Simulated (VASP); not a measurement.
# PbO2 (P4_2/mnm) in VASP: a series of runs

The runs below take PbO2 through single point, relaxation of cell and atoms, with PBEsol.

All numbers are computed with VASP 6.6.1; they aren't measurements. Logs are shortened: lines on timing, memory, paths and dates and some standing lists are left out, and cuts for length are marked.

## 1. The cell of the first run

The structure is tetragonal, space group P4_2/mnm (No. 136). Conventional cell: a = 4.995 Å, b = 4.995 Å, c = 3.409 Å, α = 90.00°, β = 90.00°, γ = 90.00°. Within 2.9 Å of Pb (site symmetry mmm) lie 6 O at 2.17 to 2.18 Å. Within 2.9 Å of O (site symmetry m2m) lie 3 Pb at 2.17 to 2.18 Å and 1 O at 2.72 Å.

## 2. Single point, PBEsol

The input, INCAR:

```
SYSTEM = PbO2
ALGO = Normal
EDIFF = 1E-7
ENCUT = 520
GGA = PS
ISIF = 2
ISMEAR = 0
LASPH = .True.
LCHARG = .False.
LREAL = .False.
LWAVE = .False.
NBANDS = 35
NELM = 60
PREC = Accurate
SIGMA = 0.1
```

The input, KPOINTS:

```
k-points
0
Gamma
  4 4 6
  0 0 0
```

The input, POSCAR:

```
PbO2
1.0
    4.9949598700      0.0000000000      0.0000000000
    0.0000000000      4.9949598700      0.0000000000
    0.0000000000      0.0000000000      3.4090009600
Pb O
2 4
Direct
    0.0000000000      0.0000000000      0.0000000000
    0.5000000000      0.5000000000      0.5000000000
    0.3074289600      0.3074289600      0.0000000000
    0.1925710400      0.8074289600      0.5000000000
    0.8074289600      0.1925710400      0.5000000000
    0.6925710400      0.6925710400      0.0000000000
```

Potentials or basis: VASP PAW PBE potentials, release 64 (Pb_d, O).

Command:

```
$ cat potpaw_PBE.64/Pb_d/POTCAR potpaw_PBE.64/O/POTCAR > POTCAR
$ mpirun -np 1 vasp_std > vasp.out
```

OUTCAR:

```text
SYSTEM = PbO2
   EDIFF = 1E-7
   ENCUT = 520
   GGA = PS
   ISIF = 2
   ISMEAR = 0
   LASPH = .True.
   LREAL = .False.
   NELM = 60
   PREC = Accurate

 ion  position               nearest neighbor table
   1  0.000  0.000  0.000-   3 2.17   6 2.17   5 2.18   4 2.18   4 2.18   5 2.18   2 3.92   2 3.92
                             2 3.92   2 3.92   2 3.92   2 3.92   2 3.92   2 3.92
   2  0.500  0.500  0.500-   4 2.17   5 2.17   3 2.18   6 2.18   3 2.18   6 2.18   1 3.92   1 3.92
                             1 3.92   1 3.92   1 3.92   1 3.92   1 3.92   1 3.92
   3  0.307  0.307  0.000-   1 2.17   2 2.18   2 2.18
   4  0.193  0.807  0.500-   2 2.17   1 2.18   1 2.18
   5  0.807  0.193  0.500-   2 2.17   1 2.18   1 2.18
   6  0.693  0.693  0.000-   1 2.17   2 2.18   2 2.18

  LATTYP: Found a simple tetragonal cell.
 ALAT       =     4.9949598700
 C/A-ratio  =     0.6824881578

  Lattice vectors:

 A1 = (   4.9949598700,   0.0000000000,   0.0000000000)
 A2 = (   0.0000000000,   4.9949598700,   0.0000000000)
 A3 = (   0.0000000000,   0.0000000000,   3.4090009600)

Analysis of symmetry for initial positions (statically):
=====================================================================
 Subroutine PRICEL returns:
 Original cell was already a primitive cell.

 Routine SETGRP: Setting up the symmetry group for a
 simple tetragonal supercell.

 Subroutine GETGRP returns: Found 16 space group operations
 (whereof  8 operations were pure point group operations)
 out of a pool of 16 trial point group operations.

The static configuration has the point symmetry D_2h.
 The point group associated with its full space group is D_4h.

Analysis of symmetry for dynamics (positions and initial velocities):
=====================================================================
 Subroutine PRICEL returns:
 Original cell was already a primitive cell.

 Routine SETGRP: Setting up the symmetry group for a
 simple tetragonal supercell.

 Subroutine GETGRP returns: Found 16 space group operations
 (whereof  8 operations were pure point group operations)
 out of a pool of 16 trial point group operations.

The dynamic configuration has the point symmetry D_2h.
 The point group associated with its full space group is D_4h.

 Subroutine INISYM returns: Found 16 space group operations
 (whereof  8 operations are pure point group operations),
 and found     1 'primitive' translations

----------------------------------------------------------------------------------------

                                     Primitive cell

  volume of cell :      85.0533

  direct lattice vectors                    reciprocal lattice vectors
     4.994959870  0.000000000  0.000000000     0.200201809  0.000000000  0.000000000
     0.000000000  4.994959870  0.000000000     0.000000000  0.200201809  0.000000000
     0.000000000  0.000000000  3.409000960     0.000000000  0.000000000  0.293341073

  length of vectors
     4.994959870  4.994959870  3.409000960     0.200201809  0.200201809  0.293341073

  position of ions in fractional coordinates (direct lattice)
     0.000000000  0.000000000  0.000000000
     0.500000000  0.500000000  0.500000000
     0.307428960  0.307428960  0.000000000
     0.192571040  0.807428960  0.500000000
     0.807428960  0.192571040  0.500000000
     0.692571040  0.692571040  0.000000000

  ion indices of the primitive-cell ions
   primitive index   ion index
                 1           1
                 2           2
                 3           3
                 4           4
                 5           5
                 6           6

----------------------------------------------------------------------------------------

 KPOINTS: k-points

Automatic generation of k-mesh.
 Grid dimensions read from file:
 generate k-points for:    4    4    6

 Generating k-lattice:

  Cartesian coordinates                     Fractional coordinates (reciprocal lattice)
     0.050050452  0.000000000  0.000000000     0.250000000  0.000000000  0.000000000
     0.000000000  0.050050452  0.000000000     0.000000000  0.250000000  0.000000000
     0.000000000  0.000000000  0.048890179     0.000000000  0.000000000  0.166666667

  Length of vectors
     0.050050452  0.050050452  0.048890179

  Shift w.r.t. Gamma in fractional coordinates (k-lattice)
     0.000000000  0.000000000  0.000000000

 Subroutine IBZKPT returns following result:
 ===========================================

 Found     24 irreducible k-points:

 Following reciprocal coordinates:
            Coordinates               Weight
  0.000000  0.000000  0.000000      1.000000
  0.250000  0.000000  0.000000      4.000000
  0.500000  0.000000  0.000000      2.000000
  0.250000  0.250000  0.000000      4.000000
  0.500000  0.250000  0.000000      4.000000
  0.500000  0.500000  0.000000      1.000000
[... 16 lines left out ...]
  0.500000  0.250000  0.500000      4.000000
  0.500000  0.500000  0.500000      1.000000
   k-points           NKPTS =     24   k-points in BZ     NKDIM =     24   number of bands    NBANDS=     35
   number of dos      NEDOS =    301   number of ions     NIONS =      6
   total plane-waves  NPLWV =  44800
   dimension x,y,z NGX =    40 NGY =   40 NGZ =   28
   dimension x,y,z NGXF=    80 NGYF=   80 NGZF=   56
   ions per type =               2   4
   NGX,Y,Z   is equivalent  to a cutoff of  13.31, 13.31, 13.65 a.u.
   NGXF,Y,Z  is equivalent  to a cutoff of  26.63, 26.63, 27.31 a.u.
 SYSTEM =  PbO2
   PREC   = accura    normal or accurate (medium, high low for compatibility)
   ISTART =      0    job   : 0-new  1-cont  2-samecut
   ICHARG =      2    charge: 1-file 2-atom 10-const
   ISPIN  =      1    spin polarized calculation?
   LNONCOLLINEAR =      F non collinear calculations
   LSORBIT =      F    spin-orbit coupling
   LASPH  =      T    aspherical Exc in radial PAW
   ENCUT  =  520.0 eV  38.22 Ry    6.18 a.u.   9.29  9.29  6.34*2*pi/ulx,y,z
   NELM   =     60;   NELMIN=  2; NELMDL= -5     # of ELM steps
   EDIFF  = 0.1E-06   stopping-criterion for ELM
   LREAL  =      F    real-space projection
   EDIFFG = 0.1E-05   stopping-criterion for IOM
   NSW    =      0    number of steps for IOM
   IBRION =     -1    ionic relax: 0-MD 1-quasi-New 2-CG
   NFREE  =      0    steps in history (QN), initial steepest desc. (CG)
   ISIF   =      2    stress and relaxation
   ISYM   =      2    0-nonsym 1-usesym 2-fastsym
   POTIM  = 0.5000    time-step for ionic-motion
   TEBEG  =    0.0;   TEEND  =   0.0 temperature during run
   PSTRESS=    0.0 pullay stress
   NELECT =      52.0000    total number of electrons
   NUPDOWN=      -1.0000    fix difference up-down
   EMIN   =  10.00;   EMAX   =-10.00  energy-range for DOS
   EFERMI =   0.00;   METHOD = LEGACY
   ISMEAR =     0;   SIGMA  =   0.10  broadening in eV -4-tet -1-fermi 0-gaus
   EFERMI_NEDOS =   21; number of points for ismear=-14 and -15
   IALGO  =     38    algorithm
   IMIX   =      4    mixing-type and parameters
     AMIX     =   0.40;   BMIX     =  1.00
     AMIX_MAG =   1.60;   BMIX_MAG =  1.00
  volume/ion in A,a.u.               =      14.18        95.66
  Fermi-wavevector in a.u.,A,eV,Ry     =   1.389458  2.625696 26.267337  1.930595
  Thomas-Fermi vector in A             =   2.513487
   LORBIT       =      0    0 simple, 1 ext, 2 COOP (PROOUT), +10 PAW based schemes
   GGA     = PS    functional components
   LHFCALC =     F    Hartree Fock is set to
   AEXX    =    0.0000 exact exchange contribution
   IVDW    =     0    specifies the selected vdW correction
   LEPSILON=     F    determine dielectric tensor
   LRPA    =     F    only Hartree local field effects (RPA)
 non-spin polarized calculation
 Gauss-broadening in eV      SIGMA  =   0.10
  energy-cutoff  :      520.00
  volume of cell :       85.05
 maximum number of plane-waves:      2308
 NGX is ok and might be reduce to    40

 number of electron      52.0000009 magnetization

 Free energy of the ion-electron system (eV)
  ---------------------------------------------------
  ext. energy  EPLUGINS =         0.00000000
  ---------------------------------------------------
  free energy    TOTEN  =       -34.07344033 eV

  energy without entropy =      -34.07246503  energy(sigma->0) =      -34.07295268

 E-fermi :   4.0835     XC(G=0): -10.8770

 val. band max:        3.9711746760   @ k =   0.0000   0.0000   0.1667
 cond. band min:       4.1494248559   @ k =   0.0000   0.0000   0.0000
 fundamental gap:      0.1782501800
 Fermi energy:         4.0835171853

 k-point     1 :       0.0000    0.0000    0.0000
  band No.  band energies     occupation
      1     -14.1573      2.00000
      2     -14.0386      2.00000
      3     -12.3652      2.00000
      4     -12.3652      2.00000
      5     -11.4417      2.00000
      6     -11.2401      2.00000
[... 27 lines left out ...]
     34      14.9644      0.00000
     35      15.7255      0.00000

 k-point     2 :       0.2500    0.0000    0.0000
  band No.  band energies     occupation
      1     -14.0013      2.00000
      2     -13.9387      2.00000
      3     -12.8166      2.00000
      4     -12.6836      2.00000
      5     -11.1980      2.00000
      6     -11.1976      2.00000
[... 27 lines left out ...]
     34      15.6320      0.00000
     35      15.7571      0.00000

 k-point     3 :       0.5000    0.0000    0.0000
  band No.  band energies     occupation
      1     -13.7659      2.00000
      2     -13.7659      2.00000
      3     -13.1230      2.00000
      4     -13.1230      2.00000
      5     -11.1898      2.00000
      6     -11.1898      2.00000
[... 27 lines left out ...]
     34      15.6152      0.00000
     35      16.0371      0.00000

 k-point     4 :       0.2500    0.2500    0.0000
  band No.  band energies     occupation
      1     -14.0725      2.00000
      2     -13.7669      2.00000
      3     -13.1307      2.00000
      4     -12.4043      2.00000
      5     -11.2600      2.00000
      6     -11.2078      2.00000
[... 27 lines left out ...]
     34      15.4072      0.00000
     35      15.7612      0.00000

 k-point     5 :       0.5000    0.2500    0.0000
  band No.  band energies     occupation
      1     -13.9398      2.00000
      2     -13.9398      2.00000
      3     -12.7793      2.00000
      4     -12.7793      2.00000
      5     -11.2003      2.00000
      6     -11.2003      2.00000
[... 638 lines left out ...]
 k-point    22 :       0.2500    0.2500    0.5000
  band No.  band energies     occupation
      1     -13.9185      2.00000
      2     -13.6230      2.00000
      3     -13.3049      2.00000
      4     -12.6950      2.00000
      5     -11.2210      2.00000
      6     -11.0537      2.00000
[... 27 lines left out ...]
     34      14.9419      0.00000
     35      15.9823      0.00000

 k-point    23 :       0.5000    0.2500    0.5000
  band No.  band energies     occupation
      1     -13.8196      2.00000
      2     -13.8196      2.00000
      3     -12.9753      2.00000
      4     -12.9753      2.00000
      5     -11.0477      2.00000
      6     -11.0477      2.00000
[... 27 lines left out ...]
     34      14.4141      0.00000
     35      16.4859      0.00000

 k-point    24 :       0.5000    0.5000    0.5000
  band No.  band energies     occupation
      1     -13.6407      2.00000
      2     -13.6407      2.00000
      3     -13.2892      2.00000
      4     -13.2892      2.00000
      5     -11.0213      2.00000
      6     -11.0213      2.00000
[... 27 lines left out ...]
     34      13.7829      0.00000
     35      17.1025      0.00000

------------------------ aborting loop because EDIFF is reached ----------------------------------------

  FORCE on cell =-STRESS in cart. coord.  units (eV):
  Direction    XX          YY          ZZ          XY          YZ          ZX
  --------------------------------------------------------------------------------------
  -------------------------------------------------------------------------------------
  Total        0.1742837      0.1742837      0.3220764     -0.0000000      0.0000000      0.0000000
  in kB        3.2830412      3.2830412      6.0670617     -0.0000000      0.0000000      0.0000000
  external PRESSURE =       4.2110480 kB  Pullay stress =       0.0000000 kB

 VOLUME and BASIS-vectors are now :
 -----------------------------------------------------------------------------
  energy-cutoff  :      520.00
  volume of cell :       85.05
      direct lattice vectors                 reciprocal lattice vectors
     4.994959870  0.000000000  0.000000000     0.200201809  0.000000000  0.000000000
     0.000000000  4.994959870  0.000000000     0.000000000  0.200201809  0.000000000
     0.000000000  0.000000000  3.409000960     0.000000000  0.000000000  0.293341073

 POSITION                                       TOTAL-FORCE (eV/Angst)
 -----------------------------------------------------------------------------------
      0.00000      0.00000      0.00000         0.000000      0.000000     -0.000000
      2.49748      2.49748      1.70450         0.000000      0.000000     -0.000000
      1.53560      1.53560      0.00000         0.004804      0.004804      0.000000
      0.96188      4.03308      1.70450        -0.004804      0.004804     -0.000000
      4.03308      0.96188      1.70450         0.004804     -0.004804     -0.000000
      3.45936      3.45936      0.00000        -0.004804     -0.004804     -0.000000
 -----------------------------------------------------------------------------------
    total drift:                               -0.000000      0.000000      0.000000

  FREE ENERGIE OF THE ION-ELECTRON SYSTEM (eV)
  ---------------------------------------------------
  free  energy   TOTEN  =       -34.0734403267 eV

  energy  without entropy=      -34.0724650339  energy(sigma->0) =      -34.07295268
```

Run time: 29 s. Hardware: 1 thread of Intel Xeon 6975P-C (Granite Rapids), shared host; peak memory 0.22 GiB.

What came out:

* Free energy: -34.0734 eV
* Pressure: 0.4 GPa
* Largest force: 0.007 eV/Å
* Band gap on the k mesh: 0.18 eV (least direct gap 0.69 eV)

Forces in eV/Å, atoms in the order of the input:
```
Pb   0.000  0.000  0.000
Pb   0.000  0.000  0.000
O    0.005  0.005  0.000
O   -0.005  0.005  0.000
O    0.005 -0.005  0.000
O   -0.005 -0.005  0.000
```

Levels at points of the mesh, in eV from the valence-band top:
```
           k point  band 22  band 23  band 24  band 25  band 26  band 27  band 28  band 29  band 30  band 31
(0.00, 0.00, 0.00)    -0.58    -0.53    -0.53    -0.51    -0.51     0.18     4.26     5.82     5.82     9.56
(0.50, 0.00, 0.00)    -1.25    -0.57    -0.57    -0.29    -0.29     2.45     2.45     6.43     6.43     9.74
(0.50, 0.50, 0.00)    -1.50    -0.58    -0.58    -0.39    -0.39     2.86     2.86     6.72     6.72    10.07
(0.00, 0.00, 0.50)    -1.95    -1.03    -1.03    -0.70    -0.70     3.78     3.78     8.82     8.82     9.63
(0.50, 0.00, 0.50)    -0.99    -0.69    -0.69    -0.13    -0.13     4.09     4.09     7.27     7.27     9.91
(0.50, 0.50, 0.50)    -1.81    -0.58    -0.58    -0.43    -0.43     2.84     2.84     8.26     8.26     9.75
```

Caveat: the PAW data sets were made with another functional, which shifts forces and pressure a little; spin-orbit coupling is left out, which moves the levels of the heavy elements.

(Part 1 of 2 ends here.)

The gap in the log of VASP goes by the Fermi energy; the results here count the filled bands.